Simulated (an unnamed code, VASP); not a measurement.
## NaV16 in VASP and in the unnamed code

```
CELL_PARAMETERS angstrom
6.04000 0.00000 0.00000
0.00000 6.04000 0.00000
0.00000 0.00000 6.04000
ATOMIC_POSITIONS crystal
V 0.99506 0.00918 0.99952
V 0.49697 0.99499 0.99557
V 0.98100 0.51109 0.99549
V 0.96863 0.98271 0.52391
V 0.16502 0.17927 0.32720
V 0.57022 0.58391 0.92211
V 0.49307 0.00923 0.49746
V 0.75473 0.25256 0.25407
V 0.99514 0.50718 0.49737
V 0.23848 0.76891 0.25403
V 0.23870 0.25279 0.73796
V 0.49709 0.51114 0.51186
V 0.74031 0.75444 0.24993
V 0.74048 0.25653 0.75210
V 0.24262 0.75458 0.75211
V 0.76686 0.78096 0.72585
Na 0.36781 0.38210 0.12546
```

Alike in both runs: functional PBE; k mesh 3 × 3 × 3; occupations gaussian, width 0.1 eV; no spin polarisation.

The unnamed code relaxed the structure, and its values are those at the end. VASP's run is a single point on that final structure, the one shown.

|  | VASP | unnamed code |
| --- | --- | --- |
| version | VASP 6.6.1 | unnamed code |
| potentials or method | VASP PAW PBE potentials, release 64 (V_sv, Na_pv) | scalar-relativistic, plane waves, PAW |
| plane-wave cutoff (eV) | 520 | 420 |
| valence electrons in the cell | 215 | 217 |

|  | VASP | unnamed code | unnamed code less VASP |
| --- | --- | --- | --- |
| rms of the force components (eV/Å) | 0.041 | 0.004 | -0.0371 |

With one functional, cell and mesh, what is left measures potentials, basis and numerics. VASP's potentials hold 215 valence electrons a cell and the unnamed code's 217, so a difference there can come from the potentials and not from the codes.

How long it took:

|  | VASP | unnamed code |
| --- | --- | --- |
| wall time | not given | 155 s |
| run on | 1 core | 4 threads |
| processor | Intel Xeon Platinum 8488C (Sapphire Rapids) | Intel Xeon Platinum 8488C (Sapphire Rapids) |
| launch command | `mpirun -np 1 vasp_std > vasp.out` | `dft run input.yaml --threads 4 --pin off --max-ram 10240MiB --backend cpu --events-out ev --progress --plain --runs-dir out` |

Each time is that of a single run on a shared host, so it is rough. The unnamed code's time covers its whole relaxation, of 18 steps. The unnamed code was a development build. These times show the scale of the cost.
